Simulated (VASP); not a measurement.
# WC (P1) in VASP: a series of runs

Runs on WC. Level: PBE. Tasks: single point.

Everything below comes from runs of VASP 6.6.1. Logs are shortened: lines on timing, memory, paths and dates and some standing lists are left out, and cuts for length are marked.

### 1 The cell of the first run

The typed cell holds 16 atoms: a = 5.976 Å, b = 5.175 Å, c = 5.847 Å, α = 90.00°, β = 90.00°, γ = 90.00°.

### 2 Single point, PBE

File INCAR:

```
SYSTEM = WC
PREC     = Accurate       ! precision mode
ENCUT    = 520            ! plane-wave cutoff, eV
EDIFF    = 1E-6           ! SCF threshold, eV
ISMEAR   = -1             ! smearing method
SIGMA    = 0.17           ! smearing width, eV
LREAL    = Auto         
LASPH    = .True.         ! aspherical terms in the spheres
NELM     = 100            ! most SCF steps
ALGO     = Normal         ! electronic algorithm
ISIF     = 2              ! what is computed and relaxed
LWAVE    = .False.        ! write WAVECAR
LCHARG   = .False.        ! write CHGCAR
GGA      = PE             ! functional
NBANDS   = 86             ! bands
```

File KPOINTS:

```
regular mesh
0
Gamma
  3 3 3
  0 0 0
```

File POSCAR:

```
WC
1.0
   -2.9879860000     -5.1753440000      0.0000000000
    4.4819800000     -2.5876720000      0.0000000000
    0.0000000000      0.0000000000      5.8470620000
W C
8 8
Direct
    0.7565062509      0.4996073357      0.0054728340
    0.7408189786      0.4807823187      0.5055017375
    0.4943246867      0.0073037459      0.0070291712
    0.4865785510     -0.0029027576      0.5153528387
    0.2383802497      0.4973196776     -0.0079869172
    0.2481919858      0.5090371173      0.5148910684
   -0.0094014184      0.0002919900     -0.0051820897
   -0.0054076911      0.0045162840      0.4893055692
    0.5025547906      0.6461043285      0.2586256140
    0.4986003656      0.6489120683      0.7717380113
    0.2438182701      0.1845893060      0.2397443366
    0.2373425316      0.1727308381      0.7444764567
   -0.0145138260      0.6704922581      0.2479364850
   -0.0247162939      0.6685991592      0.7305720377
    0.7541979747      0.1772504540      0.2488942310
    0.7462862407      0.1550861091      0.7538657876
```

Potentials or basis: VASP PAW PBE potentials, release 64 (W_sv, C).

The run is started by

```console
cat potpaw_PBE.64/W_sv/POTCAR potpaw_PBE.64/C/POTCAR > POTCAR
mpirun -np 1 vasp_std > vasp.out
```

OUTCAR:

```text
SYSTEM = WC
   PREC = Accurate
   ENCUT = 520
   EDIFF = 1E-6
   ISMEAR = -1
   LREAL = Auto
   LASPH = .True.
   NELM = 100
   ISIF = 2
   GGA = PE

 ion  position               nearest neighbor table
   1  0.757  0.500  0.005-  13 2.16  15 2.19  10 2.20  14 2.25   9 2.25  16 2.31   5 2.88   2 2.93
                             2 2.93   7 2.94   7 2.95   3 2.99   3 3.06   5 3.10
   2  0.741  0.481  0.506-  14 2.15  15 2.17   9 2.20  16 2.23  10 2.30  13 2.32   8 2.90   1 2.93
                             1 2.93   4 2.93   6 2.95   6 3.04   4 3.07   8 3.11
   3  0.494  0.007  0.007-  11 2.22  16 2.25  15 2.28  10 2.31  12 2.33   9 2.38   4 2.88   5 2.96
                             7 2.97   4 2.97   1 2.99   7 3.01   5 3.05   1 3.06
   4  0.487  0.997  0.515-  12 2.20  16 2.24  10 2.35   9 2.36  11 2.38  15 2.42   3 2.88   6 2.90
                             2 2.93   8 2.94   3 2.97   6 3.01   8 3.04   2 3.07
   5  0.238  0.497  0.992-  10 2.17  11 2.17  12 2.22  13 2.31   9 2.35  14 2.37   6 2.79   1 2.88
                             3 2.96   7 2.97   7 2.99   3 3.05   6 3.06   1 3.10
   6  0.248  0.509  0.515-  12 2.20  14 2.22  10 2.24   9 2.25  11 2.33  13 2.37   5 2.79   4 2.90
                             2 2.95   8 2.98   4 3.01   8 3.02   2 3.04   5 3.06
   7  0.991  0.000  0.995-  16 2.18  15 2.25  13 2.26  12 2.26  11 2.29  14 2.31   8 2.89   1 2.94
                             1 2.95   8 2.96   3 2.97   5 2.97   5 2.99   3 3.01
   8  0.995  0.005  0.489-  15 2.20  13 2.23  14 2.24  12 2.26  16 2.28  11 2.28   7 2.89   2 2.90
                             4 2.94   7 2.96   6 2.98   6 3.02   4 3.04   2 3.11
   9  0.503  0.646  0.259-   2 2.20   6 2.25   1 2.25   5 2.35   4 2.36   3 2.38
  10  0.499  0.649  0.772-   5 2.17   1 2.20   6 2.24   2 2.30   3 2.31   4 2.35
  11  0.244  0.185  0.240-   5 2.17   3 2.22   8 2.28   7 2.29   6 2.33   4 2.38
  12  0.237  0.173  0.744-   6 2.20   4 2.20   5 2.22   8 2.26   7 2.26   3 2.33
  13  0.985  0.670  0.248-   1 2.16   8 2.23   7 2.26   5 2.31   2 2.32   6 2.37
  14  0.975  0.669  0.731-   2 2.15   6 2.22   8 2.24   1 2.25   7 2.31   5 2.37
  15  0.754  0.177  0.249-   2 2.17   1 2.19   8 2.20   7 2.25   3 2.28   4 2.42
  16  0.746  0.155  0.754-   7 2.18   2 2.23   4 2.24   3 2.25   8 2.28   1 2.31

  LATTYP: Found a simple orthorhombic cell.
 ALAT       =     5.1753445393
 B/A-ratio  =     1.1297918343
 C/A-ratio  =     1.1547003938

  Lattice vectors:

 A1 = (   4.4819800000,  -2.5876720000,   0.0000000000)
 A2 = (   0.0000000000,   0.0000000000,   5.8470620000)
 A3 = (  -2.9879860000,  -5.1753440000,   0.0000000000)

Analysis of symmetry for initial positions (statically):
=====================================================================
 Subroutine PRICEL returns:
 Original cell was already a primitive cell.

 Routine SETGRP: Setting up the symmetry group for a
 simple orthorhombic supercell.

 Subroutine GETGRP returns: Found  1 space group operations
 (whereof  1 operations were pure point group operations)
 out of a pool of  8 trial point group operations.

The static configuration has the point symmetry C_1 .

Analysis of symmetry for dynamics (positions and initial velocities):
=====================================================================
 Subroutine PRICEL returns:
 Original cell was already a primitive cell.

 Routine SETGRP: Setting up the symmetry group for a
 simple orthorhombic supercell.

 Subroutine GETGRP returns: Found  1 space group operations
 (whereof  1 operations were pure point group operations)
 out of a pool of  8 trial point group operations.

The dynamic configuration has the point symmetry C_1 .

 Subroutine INISYM returns: Found  1 space group operations
 (whereof  1 operations are pure point group operations),
 and found     1 'primitive' translations

----------------------------------------------------------------------------------------

                                     Primitive cell

  volume of cell :     180.8363

  direct lattice vectors                    reciprocal lattice vectors
    -2.987986000 -5.175344000  0.000000000    -0.083668383 -0.144917911  0.000000000
     4.481980000 -2.587672000  0.000000000     0.167336767 -0.096611919  0.000000000
     0.000000000  0.000000000  5.847062000     0.000000000  0.000000000  0.171026064

  length of vectors
     5.975972377  5.175344539  5.847062000     0.167336784  0.193223851  0.171026064

  position of ions in fractional coordinates (direct lattice)
     0.756506251  0.499607336  0.005472834
     0.740818979  0.480782319  0.505501737
[... 46 lines left out ...]
     0.055778922 -0.032203973  0.000000000     0.000000000  0.333333333  0.000000000
     0.000000000  0.000000000  0.057008688     0.000000000  0.000000000  0.333333333

  Length of vectors
     0.055778928  0.064407950  0.057008688

  Shift w.r.t. Gamma in fractional coordinates (k-lattice)
     0.000000000  0.000000000  0.000000000

[... 28 lines left out ...]
   NGXF,Y,Z  is equivalent  to a cutoff of  26.71, 25.70, 27.30 a.u.
 SYSTEM =  WC
   PREC   = accura    normal or accurate (medium, high low for compatibility)
   ISTART =      0    job   : 0-new  1-cont  2-samecut
   ICHARG =      2    charge: 1-file 2-atom 10-const
   ISPIN  =      1    spin polarized calculation?
   LNONCOLLINEAR =      F non collinear calculations
   LSORBIT =      F    spin-orbit coupling
   LASPH  =      T    aspherical Exc in radial PAW
   ENCUT  =  520.0 eV  38.22 Ry    6.18 a.u.  11.11  9.62 10.87*2*pi/ulx,y,z
   NELM   =    100;   NELMIN=  2; NELMDL= -5     # of ELM steps
   EDIFF  = 0.1E-05   stopping-criterion for ELM
   LREAL  =      T    real-space projection
   EDIFFG = 0.1E-04   stopping-criterion for IOM
   NSW    =      0    number of steps for IOM
   IBRION =     -1    ionic relax: 0-MD 1-quasi-New 2-CG
   NFREE  =      0    steps in history (QN), initial steepest desc. (CG)
   ISIF   =      2    stress and relaxation
   ISYM   =      2    0-nonsym 1-usesym 2-fastsym
   POTIM  = 0.5000    time-step for ionic-motion
   TEBEG  =    0.0;   TEEND  =   0.0 temperature during run
   PSTRESS=    0.0 pullay stress
   NELECT =     144.0000    total number of electrons
   NUPDOWN=      -1.0000    fix difference up-down
   EMIN   =  10.00;   EMAX   =-10.00  energy-range for DOS
   EFERMI =   0.00;   METHOD = LEGACY
   ISMEAR =    -1;   SIGMA  =   0.17  broadening in eV -4-tet -1-fermi 0-gaus
   EFERMI_NEDOS =   21; number of points for ismear=-14 and -15
   IALGO  =     38    algorithm
   IMIX   =      4    mixing-type and parameters
     AMIX     =   0.40;   BMIX     =  1.00
     AMIX_MAG =   1.60;   BMIX_MAG =  1.00
  volume/ion in A,a.u.               =      11.30        76.27
  Fermi-wavevector in a.u.,A,eV,Ry     =   1.517401  2.867473 31.327510  2.302507
  Thomas-Fermi vector in A             =   2.626662
   LORBIT       =      0    0 simple, 1 ext, 2 COOP (PROOUT), +10 PAW based schemes
   GGA     = PE    functional components
   LHFCALC =     F    Hartree Fock is set to
   AEXX    =    0.0000 exact exchange contribution
   IVDW    =     0    specifies the selected vdW correction
   LEPSILON=     F    determine dielectric tensor
   LRPA    =     F    only Hartree local field effects (RPA)
 non-spin polarized calculation
  energy-cutoff  :      520.00
  volume of cell :      180.84
 maximum number of plane-waves:      4888
 NGX is ok and might be reduce to    48

 number of electron     143.9999997 magnetization

 Free energy of the ion-electron system (eV)
  ---------------------------------------------------
  ext. energy  EPLUGINS =         0.00000000
  ---------------------------------------------------
  free energy    TOTEN  =      -177.65126651 eV

  energy without entropy =     -177.36166403  energy(sigma->0) =     -177.50646527

 E-fermi :  10.0512     XC(G=0): -13.3233

 val. band max:       10.0347775438   @ k =   0.3333   0.0000   0.0000
 cond. band min:      10.0772927463   @ k =  -0.3333   0.0000   0.3333
 fundamental gap:      0.0425152025
 Fermi energy:        10.0511819144

 k-point     1 :       0.0000    0.0000    0.0000
  band No.  band energies     occupation
      1     -64.2992      2.00000
      2     -64.2584      2.00000
      3     -64.2564      2.00000
      4     -64.2320      2.00000
      5     -64.2174      2.00000
      6     -64.2053      2.00000
[... 1207 lines left out ...]
     83      13.4481      0.00000
     84      13.5781      0.00000
 [bands above 84 left out]

------------------------ aborting loop because EDIFF is reached ----------------------------------------

  FORCE on cell =-STRESS in cart. coord.  units (eV):
  Direction    XX          YY          ZZ          XY          YZ          ZX
  --------------------------------------------------------------------------------------
  -------------------------------------------------------------------------------------
  Total      -20.1097521    -20.0108884    -28.7340132      0.0182494      0.0452367     -0.4040070
  in kB     -178.1688396   -177.2929244   -254.5782642      0.1616863      0.4007895     -3.5794301
  external PRESSURE =    -203.3466761 kB  Pullay stress =       0.0000000 kB

 VOLUME and BASIS-vectors are now :
 -----------------------------------------------------------------------------
  energy-cutoff  :      520.00
  volume of cell :      180.84
      direct lattice vectors                 reciprocal lattice vectors
    -2.987986000 -5.175344000  0.000000000    -0.083668383 -0.144917911  0.000000000
     4.481980000 -2.587672000  0.000000000     0.167336767 -0.096611919  0.000000000
     0.000000000  0.000000000  5.847062000     0.000000000  0.000000000  0.171026064

 POSITION                                       TOTAL-FORCE (eV/Angst)
 -----------------------------------------------------------------------------------
     -0.02120     -5.20800      0.03200         0.884002      1.601929     -0.271459
     -0.05870     -5.07810      2.95570         1.612930     -1.104843     -0.343141
     -1.44430     -2.57720      0.04110        -1.020894      0.600381      0.090303
      3.01508     -5.09837      3.01330        -0.473495     -0.720866     -1.663065
      1.51670     -2.52060      5.80036         0.170691     -0.896467      2.082222
      1.53990     -2.60170      3.01060        -0.507360      0.960855     -2.475484
[... 8 lines left out ...]
     -1.45910     -4.36190      1.45530        -0.644021      1.197871     -0.038449
     -1.53480     -4.26360      4.40790         0.538072      0.140662     -0.285204
 -----------------------------------------------------------------------------------
    total drift:                               -0.010790      0.004474     -0.005977

  FREE ENERGIE OF THE ION-ELECTRON SYSTEM (eV)
  ---------------------------------------------------
  free  energy   TOTEN  =      -177.6512665132 eV

  energy  without entropy=     -177.3616640256  energy(sigma->0) =     -177.50646527
```

It took 3.4 min on 1 thread of AMD EPYC 9R45 (Zen 5), shared host; peak memory 0.34 GiB.

What came out:

```yaml
Free_energy: -177.6513 eV
Pressure: -20.3 GPa
Largest_force: 2.703 eV/Å
Band_gap_on_the_k_mesh: 0.04 eV
```

Forces in eV/Å, atoms in the order of the input:
```
W    0.884  1.602 -0.271
W    1.613 -1.105 -0.343
W   -1.021  0.600  0.090
W   -0.473 -0.721 -1.663
W    0.171 -0.896  2.082
W   -0.507  0.961 -2.475
W   -0.137 -0.357  0.478
W   -0.361  0.466  1.055
C    1.590 -0.104 -0.244
C    1.092 -0.270 -1.179
C   -0.950  0.436  0.786
C   -0.626  0.021  0.525
C   -0.463 -0.805  0.170
C   -0.705 -1.167  1.313
C   -0.644  1.198 -0.038
C    0.538  0.141 -0.285
```

Stress tensor (GPa, compression positive):
```
-17.82   0.02  -0.36
  0.02 -17.73   0.04
 -0.36   0.04 -25.46
```

Caveat: the stress differs along the axes, from -25 to -18 GPa; spin-orbit coupling is left out, which moves the levels of the heavy elements; forces of over 1 eV/Å act on the atoms, so gaps and moduli don't describe the material at rest.

### 3 Single point, PBE

File INCAR:

```
PREC     = Accurate       # precision mode
ENCUT    = 520            # plane-wave cutoff, eV
EDIFF    = 1E-6           # SCF threshold, eV
ISMEAR   = -1             # smearing method
SIGMA    = 0.17           # smearing width, eV
LREAL    = Auto         
LASPH    = T              # aspherical terms in the spheres
NELM     = 60             # most SCF steps
ALGO     = Normal         # electronic algorithm
ISIF     = 2              # what is computed and relaxed
LWAVE    = F              # write WAVECAR
LCHARG   = F              # write CHGCAR
GGA      = PE             # functional
NBANDS   = 86             # bands
```

File KPOINTS:

```
regular mesh
0
Gamma
  3 3 3
```

File POSCAR:

```
WC
1.0
   -2.9879860000     -5.1753440000      0.0000000000
    4.4819800000     -2.5876720000      0.0000000000
    0.0000000000      0.0000000000      5.8470620000
W C
8 8
Direct
    0.7095154208      0.4946970188     -0.0129637757
    0.7289028098      0.4970016357      0.4872190512
    0.4758002723      0.0110407794      0.0029587509
    0.4792989857     -0.0350651589      0.5076908711
    0.2144539489      0.4766164501     -0.0151529093
    0.2261197228      0.4828095096      0.4829262970
   -0.0319100015     -0.0225897121     -0.0018470815
   -0.0372209823      0.0171317645      0.4977029489
    0.4749643388      0.6589692044      0.2411638529
    0.4535499776      0.6284501455      0.7563627682
    0.2246163584      0.1487178734      0.2686990492
    0.2160679512      0.1226484753      0.7439975837
   -0.0241125607      0.6385240465      0.2144324791
   -0.0645282588      0.6509155476      0.7491112631
    0.7319224187      0.1563759633      0.2482443319
    0.7365692422      0.1575550502      0.7589281591
```

Potentials or basis: VASP PAW PBE potentials, release 64 (W_sv, C).

The run is started by

```console
cat potpaw_PBE.64/W_sv/POTCAR potpaw_PBE.64/C/POTCAR > POTCAR
mpirun -np 1 vasp_std > vasp.out
```

It took 3.2 min on 1 thread of AMD EPYC 9R45 (Zen 5), shared host; peak memory 0.34 GiB.

It converged, with:

* Free energy: -176.6859 eV
* Pressure: -17.5 GPa
* Largest force: 3.726 eV/Å
* Band gap on the k mesh: zero (filled and empty bands touch)

Forces on the atoms (eV/Å):
```
W   -1.332 -0.050  1.285
W   -0.348  1.369  0.252
W   -2.039  2.112 -0.283
W    2.494 -0.041 -1.040
W    0.192 -0.137  0.736
W    0.571  0.532  1.185
W    0.325 -1.024 -0.338
W   -3.634  0.811  0.121
C    0.022  0.281  0.402
C    0.979 -1.579 -1.575
C   -0.062 -0.321 -1.576
C    1.143 -1.289  0.531
C    0.865 -0.042  2.000
C   -0.694 -2.628 -0.624
C    0.722  0.591 -0.345
C    0.795  1.414 -0.731
```

Stress tensor (GPa, compression positive):
```
-14.99  -0.66   1.03
 -0.66 -15.13  -0.15
  1.03  -0.15 -22.33
```

Levels at points of the mesh, in eV from the Fermi level:
| k point | band 70 | band 71 | band 72 | band 73 | band 74 | band 75 |
| --- | --- | --- | --- | --- | --- | --- |
| (0.00, 0.00, 0.00) | -0.50 | -0.35 | -0.02 | 0.30 | 0.86 | 0.98 |

Caveat: the k points lie up to 0.40 Å⁻¹ apart; spin-orbit coupling is left out, which moves the levels of the heavy elements; forces of over 1 eV/Å act on the atoms, so gaps and moduli don't describe the material at rest.

### 4 Single point, PBE

File INCAR:

```
SYSTEM = WC
PREC = Accurate
ENCUT = 520
EDIFF = 1E-6
ISMEAR = -1
SIGMA = 0.17
LREAL = Auto
LASPH = .True.
NELM = 60
ALGO = Normal
ISIF = 2
LWAVE = .False.
LCHARG = .True.
GGA = PE
LELF = .True.
LVHAR = .True.
NBANDS = 86
```

File KPOINTS:

```
regular mesh
0
Gamma
  3 3 3
  0 0 0
```

File POSCAR:

```
WC
1.0
   -2.9879860000     -5.1753440000      0.0000000000
    4.4819800000     -2.5876720000      0.0000000000
    0.0000000000      0.0000000000      5.8470620000
W C
8 8
Direct
    0.7093137817      0.4619430808     -0.0332132616
    0.6660826418      0.4950369275      0.4742894808
    0.4426587059     -0.0393446610      0.0056951679
    0.4523951724     -0.0215640316      0.4839695560
    0.1762888235      0.4748456121      0.0067555295
    0.1647540111      0.4869014763      0.4993276965
   -0.0242352302     -0.0224040554     -0.0204889225
   -0.0441096883     -0.0012046308      0.4837985299
    0.4244643936      0.6371946473      0.2297906196
    0.4296765993      0.6661492607      0.7551997909
    0.2016956111      0.1466012035      0.2320994715
    0.1949805692      0.1553552696      0.7293577527
   -0.0629083108      0.6592690838      0.2513399037
   -0.0596647214      0.6104272326      0.7536605564
    0.6901084420      0.1249970690      0.1899928545
    0.6992399865      0.1349446651      0.7110579638
```

The run is started by

```console
cat potpaw_PBE.64/W_sv/POTCAR potpaw_PBE.64/C/POTCAR > POTCAR
mpirun -np 1 vasp_std > vasp.out
```

Run time: 3.5 min. Hardware: 1 thread of AMD EPYC 9R45 (Zen 5), shared host; peak memory 0.34 GiB.

It converged, with:

* Free energy: -175.4410 eV
* Pressure: -14.1 GPa
* Largest force: 4.571 eV/Å
* Band gap on the k mesh: zero (bands 72 and 73 overlap by 0.12 eV)

Forces in eV/Å, atoms in the order of the input:
```
W    2.448  3.068  2.342
W   -2.332 -0.916  1.298
W    1.091 -0.822 -3.854
W    1.043  0.606  0.567
W   -0.969 -1.934 -2.121
W   -1.702 -2.343 -0.688
W    1.448  3.736  0.507
W   -0.811  2.178 -0.468
C   -0.279 -0.989  1.130
C   -1.944  0.354 -1.546
C    0.194  0.520  0.934
C   -0.668  0.015  0.465
C   -0.616  0.525 -0.837
C    1.946 -1.509 -1.718
C    0.258 -2.056  2.942
C    0.892 -0.432  1.048
```

Stress tensor (GPa, compression positive):
```
-13.08  -0.50  -1.08
 -0.50 -10.29  -0.30
 -1.08  -0.30 -18.92
```

Levels at points of the mesh, in eV from the Fermi level:
```csv
k point,band 69,band 70,band 71,band 72,band 73,band 74,band 75,band 76
"(0.00, 0.00, 0.00)",-0.57,-0.46,-0.43,0.03,0.07,0.66,1.09,1.62
```

Caveat: the k points lie up to 0.40 Å⁻¹ apart; spin-orbit coupling is left out, which moves the levels of the heavy elements; forces of over 1 eV/Å act on the atoms, so gaps and moduli don't describe the material at rest.

### 5 The runs side by side

| cell | gap on the mesh (eV) | pressure (GPa) | largest force (eV/Å) |
| --- | --- | --- | --- |
| as given, atomic positions A | 0.04 | -20.3 | 2.70 |
| as given, atomic positions B | none | -17.5 | 3.73 |
| as given, atomic positions C | none | -14.1 | 4.57 |

Alike in all rows: task single point; level PBE; potentials or basis VASP PAW PBE potentials, release 64 (W_sv, C); no spin polarisation; k mesh 3 × 3 × 3; cutoff (eV) 520; smearing fermi-dirac 0.17 eV.

Caveats: some runs use coarse meshes; spin-orbit coupling is left out, which moves the levels of the heavy elements; forces of over 1 eV/Å act on the atoms, so gaps and moduli don't describe the material at rest; the stress differs along the axes, from -25 to -18 GPa (at least some runs).

Total energies depend on the potentials used, so only differences within one code and one set of settings carry meaning.

The gap in the log of VASP goes by the Fermi energy; the results here count the filled bands.